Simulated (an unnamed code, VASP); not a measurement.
## MoS2 in VASP and in the unnamed code

```
Mo S
1.0
     1.57875    2.73448    0.00000
    -1.57875    2.73448    0.00000
     0.00000    0.00000   12.44767
Mo S
2 4
Direct
  0.33333 0.33334 0.25000
  0.66666 0.66667 0.75000
  0.33333 0.33334 0.62100
  0.66666 0.66667 0.12100
  0.33333 0.33334 0.87900
  0.66667 0.66667 0.37900
```

Alike in both runs: task single point; functional r2SCAN; k mesh 9 × 9 × 2; no spin polarisation.

|  | VASP | unnamed code |
| --- | --- | --- |
| version | VASP 6.6.1 | unnamed code |
| potentials or method | VASP PAW PBE potentials, release 64 (Mo_sv, S) | PAW plane waves |
| plane-wave cutoff (eV) | 520 | 500 |
| occupations | fermi-dirac, width 0.1 eV | fermi-dirac |
| valence electrons in the cell | 52 | 52 |

|  | VASP | unnamed code | unnamed code less VASP |
| --- | --- | --- | --- |
| pressure (GPa) | -2.0 | -2.1 | -0.05 |
| traceless stress, the component that is largest in VASP (GPa) | -4.52 | -4.48 | +0.043 |
| rms of the force components (eV/Å) | 0.435 | 0.437 | +0.0026 |

VASP's potentials were made for PBE, not for r2SCAN. Atom by atom the forces differ by 0.003 eV/Å (rms over components). The unnamed code's warnings: structure snapped to symmetry.
